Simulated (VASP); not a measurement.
Crystal: Lu3Cd.

```
CELL_PARAMETERS angstrom
4.76000 0.00000 0.00000
0.00000 4.76000 0.00000
0.00000 0.00000 4.76000
ATOMIC_POSITIONS crystal
Cd 0.00000 0.00000 0.00000
Lu 0.00000 0.50000 0.50000
Lu 0.50000 0.00000 0.50000
Lu 0.50000 0.50000 0.00000
```

```yaml
Program: VASP 6.6.1
Task: relaxation of cell and atoms
Functional: LDA
Potentials_or_basis: VASP PAW PBE potentials, release 64 (Cd_sv_GW, Lu)
Cutoff: 630 eV
k_mesh: 5 × 5 × 5
Occupations: fermi-dirac, width 0.1 eV
Spin: no spin polarisation
```

At the start: pressure -5.8 GPa; volume 26.96 Å³/atom.

**Question.** How do energy, volume and symmetry change on relaxing?

**Answer.** Over 3 steps the energy falls by 59.2 meV/atom and the volume is 23.95 Å³/atom (-11.2 %); space group Pm-3m (No. 221, to 0.1 Å) before and after.

The path:
```
step  energy change (eV)  largest force (eV/Å)  pressure (GPa)  volume (Å³)
   1              0.0000                0.0000           -5.77       107.85
   2             -0.2242                0.0000            1.65        93.40
   3             -0.2368                0.0000            0.02        95.82
```

Final structure:
```
CELL_PARAMETERS angstrom
4.57595 0.00000 0.00000
0.00000 4.57595 0.00000
0.00000 0.00000 4.57595
ATOMIC_POSITIONS crystal
Cd 0.00000 0.00000 0.00000
Lu 0.00000 0.50000 0.50000
Lu 0.50000 0.00000 0.50000
Lu 0.50000 0.50000 0.00000
```

Caveat: the PAW data sets were made with another functional, which shifts forces and pressure a little.

The LDA cell relaxation behind this (4 atoms in its input) took 3.9 min of wall time on one MPI rank of AMD EPYC 7R13 (Zen 3). The command was `mpirun -np 1 vasp_std > vasp.out`. The host was shared with other jobs, which can slow a run.
